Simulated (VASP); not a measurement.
# F2 in VASP: single point with PBEsol

Aim: the single point of F2 with PBEsol.

Everything below comes from runs of VASP 6.6.1. Logs are shortened: lines on timing, memory, paths and dates and some standing lists are left out, and cuts for length are marked.

## 1. The cell of the first run

The cell holds a cluster in a box, 2 atoms: a = 10.000 Å, b = 10.500 Å, c = 11.000 Å, α = 90.00°, β = 90.00°, γ = 90.00°.

## 2. Single point, PBEsol

Contents of INCAR:

```
ALGO = Normal
EDIFF = 1E-6
ENCUT = 600
GGA = PS
GGA_COMPAT = F
ISIF = 2
ISMEAR = 0
LASPH = T
LCHARG = F
LREAL = F
LWAVE = F
NBANDS = 14
NELM = 120
PREC = Accurate
SIGMA = 0.01
```

Contents of KPOINTS:

```
k-points
0
Gamma
  2 2 2
```

Contents of POSCAR:

```
F
1.0
   10.0000000000      0.0000000000      0.0000000000
    0.0000000000     10.5000000000      0.0000000000
    0.0000000000      0.0000000000     11.0000000000
F
2
Direct
    0.5000000000      0.5000000000      0.4364763428
    0.5000000000      0.5000000000      0.5635236572
```

Potentials or basis: VASP PAW PBE potentials, release 64 (F).

Command:

```console
cat potpaw_PBE.64/F/POTCAR > POTCAR
mpirun -np 1 vasp_std > vasp.out
```

OUTCAR:

```text
EDIFF = 1E-6
   ENCUT = 600
   GGA = PS
   ISIF = 2
   ISMEAR = 0
   LASPH = T
   LREAL = F
   NELM = 120
   PREC = Accurate

 ion  position               nearest neighbor table
   1  0.500  0.500  0.436-   2 1.40
   2  0.500  0.500  0.564-   1 1.40

  LATTYP: Found a simple orthorhombic cell.
 ALAT       =    10.0000000000
 B/A-ratio  =     1.0500000000
 C/A-ratio  =     1.1000000000

  Lattice vectors:

 A1 = (  10.0000000000,   0.0000000000,   0.0000000000)
 A2 = (   0.0000000000,  10.5000000000,   0.0000000000)
 A3 = (   0.0000000000,   0.0000000000,  11.0000000000)

Analysis of symmetry for initial positions (statically):
=====================================================================
 Subroutine PRICEL returns:
 Original cell was already a primitive cell.

 Routine SETGRP: Setting up the symmetry group for a
 simple orthorhombic supercell.

 Subroutine GETGRP returns: Found  8 space group operations
 (whereof  8 operations were pure point group operations)
 out of a pool of  8 trial point group operations.

The static configuration has the point symmetry D_2h.

Analysis of symmetry for dynamics (positions and initial velocities):
=====================================================================
 Subroutine PRICEL returns:
 Original cell was already a primitive cell.

 Routine SETGRP: Setting up the symmetry group for a
 simple orthorhombic supercell.

 Subroutine GETGRP returns: Found  8 space group operations
 (whereof  8 operations were pure point group operations)
 out of a pool of  8 trial point group operations.

The dynamic configuration has the point symmetry D_2h.

 Subroutine INISYM returns: Found  8 space group operations
 (whereof  8 operations are pure point group operations),
 and found     1 'primitive' translations

----------------------------------------------------------------------------------------

                                     Primitive cell

  volume of cell :    1155.0000

  direct lattice vectors                    reciprocal lattice vectors
    10.000000000  0.000000000  0.000000000     0.100000000  0.000000000  0.000000000
     0.000000000 10.500000000  0.000000000     0.000000000  0.095238095  0.000000000
     0.000000000  0.000000000 11.000000000     0.000000000  0.000000000  0.090909091

  length of vectors
    10.000000000 10.500000000 11.000000000     0.100000000  0.095238095  0.090909091

  position of ions in fractional coordinates (direct lattice)
     0.500000000  0.500000000  0.436476343
     0.500000000  0.500000000  0.563523657

  ion indices of the primitive-cell ions
   primitive index   ion index
                 1           1
                 2           2

----------------------------------------------------------------------------------------

 KPOINTS: k-points

Automatic generation of k-mesh.
 Grid dimensions read from file:
 generate k-points for:    2    2    2

 Generating k-lattice:

  Cartesian coordinates                     Fractional coordinates (reciprocal lattice)
     0.050000000  0.000000000  0.000000000     0.500000000  0.000000000  0.000000000
     0.000000000  0.047619048  0.000000000     0.000000000  0.500000000  0.000000000
     0.000000000  0.000000000  0.045454545     0.000000000  0.000000000  0.500000000

  Length of vectors
     0.050000000  0.047619048  0.045454545

  Shift w.r.t. Gamma in fractional coordinates (k-lattice)
     0.000000000  0.000000000  0.000000000

 Subroutine IBZKPT returns following result:
 ===========================================

 Found      8 irreducible k-points:

 Following reciprocal coordinates:
            Coordinates               Weight
  0.000000  0.000000  0.000000      1.000000
  0.500000  0.000000  0.000000      1.000000
  0.000000  0.500000  0.000000      1.000000
  0.500000  0.500000  0.000000      1.000000
  0.000000  0.000000  0.500000      1.000000
  0.500000  0.000000  0.500000      1.000000
  0.000000  0.500000  0.500000      1.000000
  0.500000  0.500000  0.500000      1.000000
   k-points           NKPTS =      8   k-points in BZ     NKDIM =      8   number of bands    NBANDS=     14
   number of dos      NEDOS =    301   number of ions     NIONS =      2
   total plane-waves  NPLWV = 604800
   dimension x,y,z NGX =    80 NGY =   84 NGZ =   90
   dimension x,y,z NGXF=   160 NGYF=  168 NGZF=  180
   ions per type =               2
   NGX,Y,Z   is equivalent  to a cutoff of  13.30, 13.30, 13.60 a.u.
   NGXF,Y,Z  is equivalent  to a cutoff of  26.60, 26.60, 27.20 a.u.
 SYSTEM =  unknown system
   PREC   = accura    normal or accurate (medium, high low for compatibility)
   ISTART =      0    job   : 0-new  1-cont  2-samecut
   ICHARG =      2    charge: 1-file 2-atom 10-const
   ISPIN  =      1    spin polarized calculation?
   LNONCOLLINEAR =      F non collinear calculations
   LSORBIT =      F    spin-orbit coupling
   LASPH  =      T    aspherical Exc in radial PAW
   ENCUT  =  600.0 eV  44.10 Ry    6.64 a.u.  19.97 20.97 21.97*2*pi/ulx,y,z
   NELM   =    120;   NELMIN=  2; NELMDL= -5     # of ELM steps
   EDIFF  = 0.1E-05   stopping-criterion for ELM
   LREAL  =      F    real-space projection
   EDIFFG = 0.1E-04   stopping-criterion for IOM
   NSW    =      0    number of steps for IOM
   IBRION =     -1    ionic relax: 0-MD 1-quasi-New 2-CG
   NFREE  =      0    steps in history (QN), initial steepest desc. (CG)
   ISIF   =      2    stress and relaxation
   ISYM   =      2    0-nonsym 1-usesym 2-fastsym
   POTIM  = 0.5000    time-step for ionic-motion
   TEBEG  =    0.0;   TEEND  =   0.0 temperature during run
   PSTRESS=    0.0 pullay stress
   NELECT =      14.0000    total number of electrons
   NUPDOWN=      -1.0000    fix difference up-down
   EMIN   =  10.00;   EMAX   =-10.00  energy-range for DOS
   EFERMI =   0.00;   METHOD = LEGACY
   ISMEAR =     0;   SIGMA  =   0.01  broadening in eV -4-tet -1-fermi 0-gaus
   EFERMI_NEDOS =   21; number of points for ismear=-14 and -15
   IALGO  =     38    algorithm
   IMIX   =      4    mixing-type and parameters
     AMIX     =   0.40;   BMIX     =  1.00
     AMIX_MAG =   1.60;   BMIX_MAG =  1.00
  volume/ion in A,a.u.               =     577.50      3897.16
  Fermi-wavevector in a.u.,A,eV,Ry     =   0.376060  0.710650  1.924149  0.141421
  Thomas-Fermi vector in A             =   1.307622
   LORBIT       =      0    0 simple, 1 ext, 2 COOP (PROOUT), +10 PAW based schemes
   GGA     = PS    functional components
   LHFCALC =     F    Hartree Fock is set to
   AEXX    =    0.0000 exact exchange contribution
   IVDW    =     0    specifies the selected vdW correction
   LEPSILON=     F    determine dielectric tensor
   LRPA    =     F    only Hartree local field effects (RPA)
 non-spin polarized calculation
 Gauss-broadening in eV      SIGMA  =   0.01
  energy-cutoff  :      600.00
  volume of cell :     1155.00
 maximum number of plane-waves:     38612
 NGX is ok and might be reduce to    80

 number of electron      14.0000008 magnetization

 Free energy of the ion-electron system (eV)
  ---------------------------------------------------
  ext. energy  EPLUGINS =         0.00000000
  ---------------------------------------------------
  free energy    TOTEN  =        -3.86890118 eV

  energy without entropy =       -3.86890118  energy(sigma->0) =       -3.86890118

 E-fermi :  -9.1666     XC(G=0):  -0.4548

 val. band max:       -9.2139877140   @ k =   0.5000   0.0000   0.0000
 cond. band min:      -5.5490276692   @ k =   0.0000   0.0000   0.5000
 fundamental gap:      3.6649600448
 Fermi energy:        -9.1666368041

 k-point     1 :       0.0000    0.0000    0.0000
  band No.  band energies     occupation
      1     -34.0654      2.00000
      2     -27.3355      2.00000
      3     -15.3934      2.00000
      4     -12.7768      2.00000
      5     -12.7767      2.00000
      6      -9.2140      2.00000
      7      -9.2140      2.00000
      8      -5.5490      0.00000
      9      -0.2333      0.00000
     10       0.9962      0.00000
     11       1.0187      0.00000
     12       1.1503      0.00000
     13       1.2726      0.00000
     14       1.2800      0.00000

 k-point     2 :       0.5000    0.0000    0.0000
  band No.  band energies     occupation
      1     -34.0654      2.00000
      2     -27.3355      2.00000
      3     -15.3933      2.00000
      4     -12.7768      2.00000
      5     -12.7767      2.00000
      6      -9.2140      2.00000
      7      -9.2140      2.00000
      8      -5.5489      0.00000
      9       0.0138      0.00000
     10       0.3174      0.00000
     11       1.2620      0.00000
     12       1.3538      0.00000
     13       1.3831      0.00000
     14       1.5089      0.00000

 k-point     3 :       0.0000    0.5000    0.0000
  band No.  band energies     occupation
      1     -34.0654      2.00000
      2     -27.3355      2.00000
      3     -15.3933      2.00000
      4     -12.7768      2.00000
      5     -12.7767      2.00000
      6      -9.2140      2.00000
      7      -9.2140      2.00000
      8      -5.5489      0.00000
      9      -0.0259      0.00000
     10       0.2975      0.00000
     11       1.2245      0.00000
     12       1.3343      0.00000
     13       1.4620      0.00000
     14       1.5153      0.00000
[... 52 lines left out ...]
 k-point     7 :       0.0000    0.5000    0.5000
  band No.  band energies     occupation
      1     -34.0654      2.00000
      2     -27.3355      2.00000
      3     -15.3933      2.00000
      4     -12.7768      2.00000
      5     -12.7767      2.00000
      6      -9.2140      2.00000
      7      -9.2140      2.00000
      8      -5.5490      0.00000
      9       0.1366      0.00000
     10       0.5222      0.00000
     11       0.5527      0.00000
     12       0.6680      0.00000
     13       1.6087      0.00000
     14       1.8895      0.00000

 k-point     8 :       0.5000    0.5000    0.5000
  band No.  band energies     occupation
      1     -34.0654      2.00000
      2     -27.3355      2.00000
      3     -15.3934      2.00000
      4     -12.7768      2.00000
      5     -12.7768      2.00000
      6      -9.2140      2.00000
      7      -9.2140      2.00000
      8      -5.5490      0.00000
      9       0.3387      0.00000
     10       0.7969      0.00000
     11       0.7997      0.00000
     12       0.8311      0.00000
     13       1.0155      0.00000
     14       1.0298      0.00000

------------------------ aborting loop because EDIFF is reached ----------------------------------------

  FORCE on cell =-STRESS in cart. coord.  units (eV):
  Direction    XX          YY          ZZ          XY          YZ          ZX
  --------------------------------------------------------------------------------------
  -------------------------------------------------------------------------------------
  Total       -0.0820800     -0.0820731      0.5033352      0.0000000      0.0000000      0.0000000
  in kB       -0.1138586     -0.1138490      0.6982098      0.0000000      0.0000000      0.0000000
  external PRESSURE =       0.1568341 kB  Pullay stress =       0.0000000 kB

 VOLUME and BASIS-vectors are now :
 -----------------------------------------------------------------------------
  energy-cutoff  :      600.00
  volume of cell :     1155.00
      direct lattice vectors                 reciprocal lattice vectors
    10.000000000  0.000000000  0.000000000     0.100000000  0.000000000  0.000000000
     0.000000000 10.500000000  0.000000000     0.000000000  0.095238095  0.000000000
     0.000000000  0.000000000 11.000000000     0.000000000  0.000000000  0.090909091

 POSITION                                       TOTAL-FORCE (eV/Angst)
 -----------------------------------------------------------------------------------
      5.00000      5.25000      4.80124         0.000000      0.000000     -0.442304
      5.00000      5.25000      6.19876         0.000000     -0.000000      0.442304
 -----------------------------------------------------------------------------------
    total drift:                                0.000000      0.000000      0.000000

  FREE ENERGIE OF THE ION-ELECTRON SYSTEM (eV)
  ---------------------------------------------------
  free  energy   TOTEN  =        -3.8689011838 eV

  energy  without entropy=       -3.8689011838  energy(sigma->0) =       -3.86890118
```

Run time: 3.9 min. Hardware: 1 thread of Intel Xeon 8481C, shared host; peak memory 1.1 GiB.

Results:

```
Free energy                     : -3.8689 eV
Largest force                   : 0.442 eV/Å
Gap between the frontier levels : 3.67 eV
```

Forces in eV/Å, atoms in the order of the input:
```
F    0.000  0.000 -0.442
F    0.000  0.000  0.442
```

Caveat: the PAW data sets were made with another functional, which shifts forces and pressure a little.
